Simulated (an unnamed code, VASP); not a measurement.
## In4Bi3P in VASP and in the unnamed code

```
P In Bi
1.0
    -3.34521    3.34521    6.66750
     3.34521   -3.34521    6.66750
     3.34521    3.34521   -6.66750
P In Bi
1 4 3
Cartesian
  0.0000 0.0000 0.0000
  1.8260 1.8260 5.1121
  -1.8260 1.8260 8.2229
  1.5192 1.5192 -1.5554
  1.8260 -1.8260 8.2229
  3.3452 0.0000 3.3337
  0.0000 0.0000 6.6675
  0.0000 3.3452 3.3337
```

Alike in both runs: task single point; functional PBE; k mesh 4 × 4 × 4; occupations fermi-dirac, width 0.02 eV; no spin polarisation.

|  | VASP | unnamed code |
| --- | --- | --- |
| version | VASP 6.6.1 | unnamed code |
| potentials or method | VASP PAW PBE potentials, release 64 (P, In_d, Bi_d) | plane waves, PAW |
| plane-wave cutoff (eV) | 500 | 420 |
| valence electrons in the cell | 102 | 102 |

|  | VASP | unnamed code | unnamed code less VASP |
| --- | --- | --- | --- |
| pressure (GPa) | -1.0 | -1.0 | +0.03 |

Spin-orbit coupling is off throughout.

How long it took:

- unnamed code: 9.6 s of wall time on 2 threads of an Arm Neoverse V1, started by `dft run input.yaml --threads 2 --pin off --max-ram 3686MiB --backend cpu --events-out ev --progress --plain --runs-dir out`.

Each time is that of a single run on a host shared with other jobs, which can slow it. A time includes anything else that the run computed. The unnamed code was a development build. These times show the scale of the cost.
